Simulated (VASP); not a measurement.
# ZrSi10N16 (a cell with a defect) in VASP: notebook

The runs below take ZrSi10N16 (a cell with a defect) through single point, with PBEsol, LDA, PBE.

All numbers are computed with VASP 6.6.1; they aren't measurements. Logs are shortened: lines on timing, memory, paths and dates and some standing lists are left out, and cuts for length are marked.

## (1) The cell of the first run

The cell holds a defect, 27 atoms: a = 7.663 Å, b = 7.663 Å, c = 5.852 Å, α = 90.00°, β = 90.00°, γ = 120.00°.

## (2) Single point, PBEsol

The input, INCAR:

```
SYSTEM = ZrSi10N16
  PREC = Accurate
  ENCUT = 520
  EDIFF = 1E-6
  ISMEAR = -1
  SIGMA = 0.01
  LREAL = .False.
  LASPH = .True.
  NELM = 120
  ALGO = Normal
  ISIF = 2
  LWAVE = .False.
  LCHARG = .True.
  GGA = PS
  LELF = .True.
  LVHAR = .True.
  NELECT = 136.0
  NBANDS = 85
  GGA_COMPAT = .False.
```

The input, KPOINTS:

```
Automatic mesh
0
Gamma
  1 1 1
  0.25 0.25 0.25
```

The input, POSCAR:

```
ZrSi10N16
1.0
    7.6633883300      0.0000000000      0.0000000000
   -3.8316941700      6.6366889800      0.0000000000
    0.0000000000      0.0000000000      5.8522780000
Si Zr N
10 1 16
Direct
    0.2291088000      0.8447920800      0.3492417900
    0.8137712600      0.5706433800      0.1195587300
    0.1829266000      0.4093095100      0.3899371700
    0.5520258000      0.6843890400      0.3863611500
    0.7549259300      0.1559406500      0.1302361700
    0.2168363100      0.8341953000      0.8694591400
    0.8396181700      0.5923064100      0.6163759600
    0.1729720500      0.4228501700      0.8966321500
    0.5636848400      0.7173218100      0.8890348800
    0.7735749300      0.1492208000      0.6252424000
    0.4404907100      0.2563942300     -0.2651079100
    0.3196823100      0.6754453700      0.3610280400
    0.6748938600      0.3219001600      0.0835707500
    0.9693360800      0.6652531100      0.3617926400
    0.2755921800      0.9773483000      0.1035566500
    0.6902664100      0.7095398500      0.1369492400
    0.3947841400      0.4016867400      0.4338350600
    0.0280484200      0.3135106600      0.1437632100
    0.6923834200      0.0090999100      0.3788092100
    0.3203904400      0.6834466900      0.8561325800
    0.7128329700      0.3368440200      0.6017067700
    0.9641979400      0.6596830000      0.8729354900
    0.2632454800      0.9617818900      0.6135401900
    0.6892641800      0.7024427500      0.6384065600
    0.3885960500      0.4249380000      0.9379521500
    0.0385342300      0.3049862300      0.6436097600
    0.6923184800      0.0069405700      0.8779121100
```

Potentials or basis: VASP PAW PBE potentials, release 64 (Si, Zr_sv, N).

Started as:

```bash
$ cat potpaw_PBE.64/Si/POTCAR potpaw_PBE.64/Zr_sv/POTCAR potpaw_PBE.64/N/POTCAR > POTCAR
$ mpirun -np 1 vasp_std > vasp.out
```

OUTCAR:

```text
SYSTEM = ZrSi10N16
   PREC = Accurate
   ENCUT = 520
   EDIFF = 1E-6
   ISMEAR = -1
   LREAL = .False.
   LASPH = .True.
   NELM = 120
   ISIF = 2
   GGA = PS
   NELECT = 136.0

 ion  position               nearest neighbor table
   1  0.229  0.845  0.349-  15 1.69  23 1.74  12 1.75  14 1.77   6 2.81   6 3.05   7 3.05   2 3.11

   2  0.814  0.571  0.120-  13 1.67  16 1.75  22 1.76  14 1.76   7 2.91   7 2.95   5 2.98   9 2.99
                             4 2.99   6 3.09   1 3.11  11 3.49
   3  0.183  0.409  0.390-  17 1.67  12 1.77  18 1.78  26 1.78   4 2.55   8 2.89   8 2.97  10 3.08
                            11 3.41
   4  0.552  0.684  0.386-  12 1.75  16 1.76  24 1.78  17 1.90  19 2.16   3 2.55   9 2.92   9 2.95
                             7 2.95   2 2.99
   5  0.755  0.156  0.130-  13 1.69  19 1.75  27 1.78  18 1.82  10 2.90  10 2.96   2 2.98   8 3.12

   6  0.217  0.834  0.869-  15 1.67  20 1.70  22 1.72  23 1.73   1 2.81  11 2.91   7 2.94   8 3.00
                             1 3.05   2 3.09
   7  0.840  0.592  0.616-  21 1.70  22 1.71  14 1.72  24 1.74   2 2.91  11 2.93   6 2.94   2 2.95
                             4 2.95   1 3.05
   8  0.173  0.423  0.897-  25 1.66  20 1.75  18 1.76  26 1.77   9 2.70   3 2.89   3 2.97   6 3.00
                            11 3.06   5 3.12  10 3.14
   9  0.564  0.717  0.889-  20 1.76  16 1.76  24 1.79  27 1.93  25 1.97   8 2.70   4 2.92   4 2.95
                             2 2.99  11 3.29
  10  0.774  0.149  0.625-  19 1.72  21 1.72  27 1.76  26 1.77   5 2.90   5 2.96   3 3.08  11 3.11
                             8 3.14
  11  0.440  0.256  0.735-  25 1.94  21 2.01  23 2.09  17 2.20  13 2.60   6 2.91   7 2.93   8 3.06
                            10 3.11   9 3.29   3 3.41   2 3.49
  12  0.320  0.675  0.361-   1 1.75   4 1.75   3 1.77
  13  0.675  0.322  0.084-   2 1.67   5 1.69  11 2.60
  14  0.969  0.665  0.362-   7 1.72   2 1.76   1 1.77
  15  0.276  0.977  0.104-   6 1.67   1 1.69
  16  0.690  0.710  0.137-   2 1.75   4 1.76   9 1.76
  17  0.395  0.402  0.434-   3 1.67   4 1.90  11 2.20
  18  0.028  0.314  0.144-   8 1.76   3 1.78   5 1.82
  19  0.692  0.009  0.379-  10 1.72   5 1.75   4 2.16
  20  0.320  0.683  0.856-   6 1.70   8 1.75   9 1.76
  21  0.713  0.337  0.602-   7 1.70  10 1.72  11 2.01
  22  0.964  0.660  0.873-   7 1.71   6 1.72   2 1.76
  23  0.263  0.962  0.614-   6 1.73   1 1.74  11 2.09
  24  0.689  0.702  0.638-   7 1.74   4 1.78   9 1.79
  25  0.389  0.425  0.938-   8 1.66  11 1.94   9 1.97
  26  0.039  0.305  0.644-  10 1.77   8 1.77   3 1.78
  27  0.692  0.007  0.878-  10 1.76   5 1.78   9 1.93

  LATTYP: Found a hexagonal cell.
 ALAT       =     7.6633883300
 C/A-ratio  =     0.7636671597

  Lattice vectors:

 A1 = (   7.6633883300,   0.0000000000,   0.0000000000)
 A2 = (  -3.8316941700,   6.6366889800,   0.0000000000)
 A3 = (   0.0000000000,   0.0000000000,   5.8522780000)

Analysis of symmetry for initial positions (statically):
=====================================================================
 Subroutine PRICEL returns:
 Original cell was already a primitive cell.

 Routine SETGRP: Setting up the symmetry group for a
 hexagonal supercell.

 Subroutine GETGRP returns: Found  1 space group operations
 (whereof  1 operations were pure point group operations)
 out of a pool of 24 trial point group operations.

The static configuration has the point symmetry C_1 .

Analysis of symmetry for dynamics (positions and initial velocities):
=====================================================================
 Subroutine PRICEL returns:
 Original cell was already a primitive cell.

 Routine SETGRP: Setting up the symmetry group for a
 hexagonal supercell.

 Subroutine GETGRP returns: Found  1 space group operations
 (whereof  1 operations were pure point group operations)
 out of a pool of 24 trial point group operations.

The dynamic configuration has the point symmetry C_1 .

 Subroutine INISYM returns: Found  1 space group operations
 (whereof  1 operations are pure point group operations),
 and found     1 'primitive' translations

----------------------------------------------------------------------------------------

                                     Primitive cell

  volume of cell :     297.6441
[... 42 lines left out ...]
                 3           3
                 4           4
                 5           5
                 6           6
[... 19 lines left out ...]
                26          26
                27          27

----------------------------------------------------------------------------------------

 KPOINTS: Automatic mesh

Automatic generation of k-mesh.
 Grid dimensions read from file:
 generate k-points for:    1    1    1

 Generating k-lattice:

  Cartesian coordinates                     Fractional coordinates (reciprocal lattice)
     0.130490582  0.075338772  0.000000000     1.000000000  0.000000000  0.000000000
     0.000000000  0.150677545  0.000000000     0.000000000  1.000000000  0.000000000
     0.000000000  0.000000000  0.170873632     0.000000000  0.000000000  1.000000000

  Length of vectors
     0.150677545  0.150677545  0.170873632

  Shift w.r.t. Gamma in fractional coordinates (k-lattice)
     0.250000000  0.250000000  0.250000000

 Subroutine IBZKPT returns following result:
 ===========================================

 Found      6 irreducible k-points:

 Following reciprocal coordinates:
            Coordinates               Weight
  0.250000  0.250000  0.250000      2.000000
 -0.250000  0.500000  0.250000      2.000000
  0.500000  0.250000  0.250000      2.000000
 -0.250000 -0.250000  0.250000      2.000000
  0.250000  0.500000  0.250000      2.000000
  0.500000 -0.250000  0.250000      2.000000
   k-points           NKPTS =      6   k-points in BZ     NKDIM =      6   number of bands    NBANDS=     85
   number of dos      NEDOS =    301   number of ions     NIONS =     27
   total plane-waves  NPLWV = 172800
   dimension x,y,z NGX =    60 NGY =   60 NGZ =   48
   dimension x,y,z NGXF=   120 NGYF=  120 NGZF=   96
   ions per type =              10   1  16
   NGX,Y,Z   is equivalent  to a cutoff of  13.02, 13.02, 13.64 a.u.
   NGXF,Y,Z  is equivalent  to a cutoff of  26.03, 26.03, 27.27 a.u.
 SYSTEM =  ZrSi10N16
   PREC   = accura    normal or accurate (medium, high low for compatibility)
   ISTART =      0    job   : 0-new  1-cont  2-samecut
   ICHARG =      2    charge: 1-file 2-atom 10-const
   ISPIN  =      1    spin polarized calculation?
   LNONCOLLINEAR =      F non collinear calculations
   LSORBIT =      F    spin-orbit coupling
   LASPH  =      T    aspherical Exc in radial PAW
   ENCUT  =  520.0 eV  38.22 Ry    6.18 a.u.  14.25 14.25 10.88*2*pi/ulx,y,z
   NELM   =    120;   NELMIN=  2; NELMDL= -5     # of ELM steps
   EDIFF  = 0.1E-05   stopping-criterion for ELM
   LREAL  =      F    real-space projection
   EDIFFG = 0.1E-04   stopping-criterion for IOM
   NSW    =      0    number of steps for IOM
   IBRION =     -1    ionic relax: 0-MD 1-quasi-New 2-CG
   NFREE  =      0    steps in history (QN), initial steepest desc. (CG)
   ISIF   =      2    stress and relaxation
   ISYM   =      2    0-nonsym 1-usesym 2-fastsym
   POTIM  = 0.5000    time-step for ionic-motion
   TEBEG  =    0.0;   TEEND  =   0.0 temperature during run
   PSTRESS=    0.0 pullay stress
   NELECT =     136.0000    total number of electrons
   NUPDOWN=      -1.0000    fix difference up-down
   EMIN   =  10.00;   EMAX   =-10.00  energy-range for DOS
   EFERMI =   0.00;   METHOD = LEGACY
   ISMEAR =    -1;   SIGMA  =   0.01  broadening in eV -4-tet -1-fermi 0-gaus
   EFERMI_NEDOS =   21; number of points for ismear=-14 and -15
   IALGO  =     38    algorithm
   IMIX   =      4    mixing-type and parameters
     AMIX     =   0.40;   BMIX     =  1.00
     AMIX_MAG =   1.60;   BMIX_MAG =  1.00
  volume/ion in A,a.u.               =      11.02        74.39
  Fermi-wavevector in a.u.,A,eV,Ry     =   1.260923  2.382800 21.632283  1.589928
  Thomas-Fermi vector in A             =   2.394409
   LORBIT       =      0    0 simple, 1 ext, 2 COOP (PROOUT), +10 PAW based schemes
   GGA     = PS    functional components
   LHFCALC =     F    Hartree Fock is set to
   AEXX    =    0.0000 exact exchange contribution
   IVDW    =     0    specifies the selected vdW correction
   LEPSILON=     F    determine dielectric tensor
   LRPA    =     F    only Hartree local field effects (RPA)
 non-spin polarized calculation
  energy-cutoff  :      520.00
  volume of cell :      297.64
 maximum number of plane-waves:      8005
 NGX is ok and might be reduce to    60
   NGX = 29   NGY = 29   NGZ = 21

 number of electron     135.9999999 magnetization

 Free energy of the ion-electron system (eV)
  ---------------------------------------------------
  ext. energy  EPLUGINS =         0.00000000
  ---------------------------------------------------
  free energy    TOTEN  =      -200.50911611 eV

  energy without entropy =     -200.50911611  energy(sigma->0) =     -200.50911611

 E-fermi :   6.8053     XC(G=0): -11.0416

 val. band max:        6.4706435716   @ k =   0.5000  -0.2500   0.2500
 cond. band min:       9.6123726771   @ k =   0.2500   0.2500   0.2500
 fundamental gap:      3.1417291055
 Fermi energy:         6.8053281642

 k-point     1 :       0.2500    0.2500    0.2500
  band No.  band energies     occupation
      1     -41.6043      2.00000
      2     -20.0819      2.00000
      3     -20.0297      2.00000
      4     -19.7003      2.00000
      5     -11.5536      2.00000
      6     -10.8924      2.00000
[... 487 lines left out ...]
     79      11.9978      0.00000
     80      12.1463      0.00000
 [bands above 80 left out]

------------------------ aborting loop because EDIFF is reached ----------------------------------------

  FORCE on cell =-STRESS in cart. coord.  units (eV):
  Direction    XX          YY          ZZ          XY          YZ          ZX
  --------------------------------------------------------------------------------------
  -------------------------------------------------------------------------------------
  Total       59.8408076     43.3619319     31.2352468      2.4100285      6.6563185     -3.3522920
  in kB      322.1148755    233.4113437    168.1350576     12.9728536     35.8300515    -18.0449289
  external PRESSURE =     241.2204256 kB  Pullay stress =       0.0000000 kB

 VOLUME and BASIS-vectors are now :
 -----------------------------------------------------------------------------
  energy-cutoff  :      520.00
  volume of cell :      297.64
      direct lattice vectors                 reciprocal lattice vectors
     7.663388330  0.000000000  0.000000000     0.130490582  0.075338772  0.000000000
    -3.831694170  6.636688980  0.000000000     0.000000000  0.150677545  0.000000000
     0.000000000  0.000000000  5.852278000     0.000000000  0.000000000  0.170873632

 POSITION                                       TOTAL-FORCE (eV/Angst)
 -----------------------------------------------------------------------------------
     -1.48124      5.60662      2.04386        -0.056897     -0.058807      0.066510
      4.04971      3.78718      0.69969         0.003912      0.035757     -0.005543
     -0.16651      2.71646      2.28202        -0.117798      0.020127     -0.050254
      1.60802      4.54208      2.26109         0.046822     -0.039991      0.001210
      5.18777      1.03493      0.76218         0.118574      0.031170     -0.104299
     -1.53468      5.53629      5.08832        -0.022048     -0.089057     -0.000116
[... 19 lines left out ...]
     -0.87331      2.02410      3.76658        -0.063259     -0.019214     -0.028755
      5.27891      0.04606      5.13779        -0.040414      0.049030      0.061178
 -----------------------------------------------------------------------------------
    total drift:                                0.000305     -0.000059     -0.000527

  FREE ENERGIE OF THE ION-ELECTRON SYSTEM (eV)
  ---------------------------------------------------
  free  energy   TOTEN  =      -200.5091161113 eV

  energy  without entropy=     -200.5091161113  energy(sigma->0) =     -200.50911611
```

It took 4.3 min on 1 thread of Intel Xeon (Emerald Rapids), shared host; peak memory 0.47 GiB.

Results:

- Free energy: -200.5091 eV
- Largest force: 0.341 eV/Å

Forces on the atoms (eV/Å):
```
Si  -0.057 -0.059  0.067
Si   0.004  0.036 -0.006
Si  -0.118  0.020 -0.050
Si   0.047 -0.040  0.001
Si   0.119  0.031 -0.104
Si  -0.022 -0.089  0.000
Si   0.017 -0.082 -0.025
Si  -0.059  0.042  0.004
Si   0.015 -0.109  0.023
Si  -0.018  0.081  0.026
Zr  -0.135 -0.109 -0.293
N    0.000 -0.077 -0.010
N    0.002  0.090 -0.104
N    0.040  0.039  0.006
N    0.129 -0.017 -0.033
N   -0.056 -0.030  0.027
N    0.253  0.043  0.216
N   -0.130 -0.082 -0.005
N    0.003  0.009  0.080
N   -0.055 -0.017  0.050
N    0.054  0.011  0.001
N    0.084  0.075 -0.032
N    0.040  0.092 -0.054
N   -0.081 -0.049  0.080
N    0.027  0.162  0.105
N   -0.063 -0.019 -0.029
N   -0.040  0.049  0.061
```

Levels at points of the mesh, in eV from the Fermi level:
```csv
k point,band 64,band 65,band 66,band 67,band 68,band 69,band 70,band 71,band 72,band 73
"(0.25, 0.25, 0.25)",-1.32,-1.11,-0.90,-0.65,-0.40,2.81,3.02,3.47,3.64,4.15
```

Caveat: the cell carries a net charge on a neutralising background, which shifts energy and pressure; the cell is charged against a uniform background, so pressure and absolute levels hang on convention; the PAW data sets were made with another functional, which shifts forces and pressure a little.

## (3) Single point, LDA

The input, INCAR:

```
SYSTEM = ZrSi10N16
PREC     = Accurate       ! precision mode
ENCUT    = 520            ! plane-wave cutoff, eV
EDIFF    = 1E-6           ! SCF threshold, eV
ISMEAR   = -1             ! smearing method
SIGMA    = 0.01           ! smearing width, eV
LREAL    = .False.        ! projectors in reciprocal space
LASPH    = .True.         ! aspherical terms in the spheres
NELM     = 120            ! most SCF steps
ALGO     = Normal         ! electronic algorithm
ISIF     = 2              ! what is computed and relaxed
LWAVE    = .False.        ! write WAVECAR
LCHARG   = .False.        ! write CHGCAR
NELECT   = 136.0        
NBANDS   = 85             ! bands
GGA_COMPAT= .False.
```

KPOINTS is that of step 2.

The input, POSCAR:

```
ZrSi10N16
1.0
    7.6633883300      0.0000000000      0.0000000000
   -3.8316941700      6.6366889800      0.0000000000
    0.0000000000      0.0000000000      5.8522780000
Si Zr N
10 1 16
Direct
    0.2240582200      0.8326139700      0.3916868600
    0.8327643600      0.5913377400      0.1334589500
    0.1861632300      0.4063015900      0.3736067800
    0.5886583900      0.7584177100      0.3750016500
    0.7774519700      0.1592061900      0.1178805100
    0.2152962400      0.8343257800      0.8674608200
    0.8102483300      0.5717359200      0.6285372800
    0.1760328700      0.4218725600      0.8613944300
    0.5522822000      0.7030787900      0.8688253800
    0.7613982700      0.1655997200      0.6320412900
    0.4156749000      0.2542992600      0.0952579800
    0.3304853100      0.6724735900      0.3754470000
    0.7088823100      0.3366041500      0.1429023600
    0.9650130200      0.6645563200      0.3849416300
    0.2639701000      0.9476996600      0.1296786400
    0.6727681500      0.6937253000      0.1295603800
    0.3554825300      0.3368957100      0.3762326200
    0.0404283900      0.3125856000      0.1141750900
    0.7038914400      0.0213509400      0.3729420000
    0.3158112400      0.6816769200      0.8759513000
    0.6795758900      0.3261332900      0.6497678300
    0.9574299800      0.6687528000      0.8775557800
    0.2771943800      0.9675716200      0.6296579600
    0.6817208600      0.7075572100      0.6168997700
    0.3917733100      0.4203807900      0.8506290200
    0.0303529800      0.3176931500      0.6176084600
    0.6974295300      0.0074422500      0.8756977700
```

Potentials or basis: VASP PAW LDA potentials, release 64 (Si, Zr_sv, N).

Started as:

```bash
$ cat potpaw_LDA.64/Si/POTCAR potpaw_LDA.64/Zr_sv/POTCAR potpaw_LDA.64/N/POTCAR > POTCAR
$ mpirun -np 1 vasp_std > vasp.out
```

It took 4.8 min on 1 thread of Intel Xeon (Emerald Rapids), shared host; peak memory 0.39 GiB.

Results (log left out):

* Free energy: -212.7656 eV
* Largest force: 0.415 eV/Å

Forces in eV/Å, atoms in the order of the input:
```
Si  -0.027 -0.058 -0.048
Si   0.004 -0.027 -0.020
Si   0.054  0.031  0.035
Si   0.047 -0.038  0.027
Si   0.016  0.038  0.061
Si  -0.047 -0.029  0.058
Si  -0.048 -0.058  0.011
Si   0.093  0.036 -0.016
Si   0.045 -0.123 -0.008
Si  -0.019  0.085 -0.070
Zr  -0.055  0.163 -0.036
N   -0.039  0.005  0.051
N   -0.016  0.074 -0.110
N    0.050  0.035 -0.069
N    0.123 -0.130 -0.004
N   -0.044 -0.121  0.058
N   -0.242  0.098 -0.173
N   -0.080 -0.026  0.057
N   -0.030  0.063 -0.034
N   -0.008 -0.108  0.030
N    0.330  0.136 -0.052
N    0.073 -0.009 -0.011
N    0.106 -0.402 -0.001
N   -0.140 -0.128  0.014
N   -0.029  0.221  0.161
N   -0.065  0.035  0.077
N   -0.052  0.238  0.013
```

Levels at points of the mesh, in eV from the Fermi level:
```tsv
k point	band 66	band 67	band 68	band 69	band 70	band 71
(0.25, 0.25, 0.25)	-0.71	-0.49	-0.32	3.27	3.57	3.83
```

Caveat: the cell carries a net charge on a neutralising background, which shifts energy and pressure; the cell is charged against a uniform background, so pressure and absolute levels hang on convention.

(Part 1 of 2 ends here.)
